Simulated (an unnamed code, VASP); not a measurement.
# HfCl5: VASP beside the unnamed code

Contents of INCAR:

```
PREC = Accurate
ENCUT = 600
EDIFF = 1E-6
ISMEAR = 0
SIGMA = 0.1
LREAL = False
LASPH = True
NELM = 80
ALGO = Normal
ISIF = 3
LWAVE = False
LCHARG = False
GGA = PE
IBRION = 2
NSW = 90
EDIFFG = -0.04
```

Contents of KPOINTS:

```
regular mesh
0
Gamma
  3 3 3
```

POSCAR

```
HfCl5
1.0
    3.2360496800      1.8683341500      4.5280817500
   -3.2360496800      1.8683341500      4.5280817500
    0.0000000000     -3.7366683100      4.5280817500
Hf Cl
1 5
Direct
    0.0000000000      0.0000000000      0.0000000000
    0.0000000000      0.0000000000      0.5000000000
    0.5000000000      0.0000000000      0.0000000000
    0.0000000000      0.5000000000      0.0000000000
    0.5688747600      0.5688747600      0.5688747600
    0.4311252400      0.4311252400      0.4311252400
```

Input for the unnamed code:

```yaml
crystal:
  lattice:
    - [3.23604968, 1.86833415, 4.52808175]
    - [-3.23604968, 1.86833415, 4.52808175]
    - [0.0, -3.73666831, 4.52808175]
  atoms:
    - { symbol: Hf, position: [0.0, 0.0, 0.0] }
    - { symbol: Cl, position: [0.0, 0.0, 0.5] }
    - { symbol: Cl, position: [0.5, 0.0, 0.0] }
    - { symbol: Cl, position: [0.0, 0.5, 0.0] }
    - { symbol: Cl, position: [0.56887476, 0.56887476, 0.56887476] }
    - { symbol: Cl, position: [0.43112524, 0.43112524, 0.43112524] }
basis:
  ecutwfc: 420
kpoints:
  mp_grid: { grid: [3, 3, 3] }
hamiltonian:
  xc: pbe
scf:
  occupations: { method: gaussian, width: 0.1 }
  lower_state_search: "off"
output:
  forces: true
  stress: true
  eigenvalues: true
relax:
  adjacent_minimum: "off"
  f_tol: 0.04
  max_steps: 70
  cell: { stress_tol: 0.4 }
```

Alike in both runs: task relaxation of cell and atoms; functional PBE; k mesh 3 × 3 × 3; occupations gaussian, width 0.1 eV; no spin polarisation.

```csv
,VASP,unnamed code
version,VASP 6.6.1,unnamed code
potentials or method,"VASP PAW PBE potentials, release 64 (Hf_pv, Cl), cutoff 600 eV","scalar-relativistic, plane waves, PAW"
valence electrons in the cell,45,61
```

|  | VASP | unnamed code | unnamed code less VASP |
| --- | --- | --- | --- |
| gap on the k mesh at the Fermi level, each at its own relaxed structure (eV) | none | none | - |
| relaxed volume (Å³/atom) | 22.60 | 22.74 | +0.139 |
| relaxed cell length with the largest relative difference (Å) | 5.170 | 5.181 | +0.0106 |

A gap of «none» marks a metal or a gap that the smearing closes. VASP's potentials hold 45 valence electrons a cell and the unnamed code's 61, so a difference there can come from the potentials and not from the codes.

The k mesh is coarse, so the values compare programs but aren't converged. Spin-orbit coupling is off throughout. Noted on VASP's run: the volume moved by over 15 %.

Cost of the runs:

|  | VASP | unnamed code |
| --- | --- | --- |
| wall time | not given | 78 s |
| run on | 1 core | 1 thread |
| processor | Intel Xeon 6975P-C (Granite Rapids) | AMD EPYC (Zen 3) |
| launch command | `mpirun -np 1 vasp_std > vasp.out` | `dft run input.yaml --threads 1 --pin off --max-ram 2560MiB --backend cpu --events-out ev --progress --plain --runs-dir out` |

Each time is that of a single run on a shared host, so it is rough. The unnamed code's time covers its whole relaxation, of 10 steps. The unnamed code was a development build.
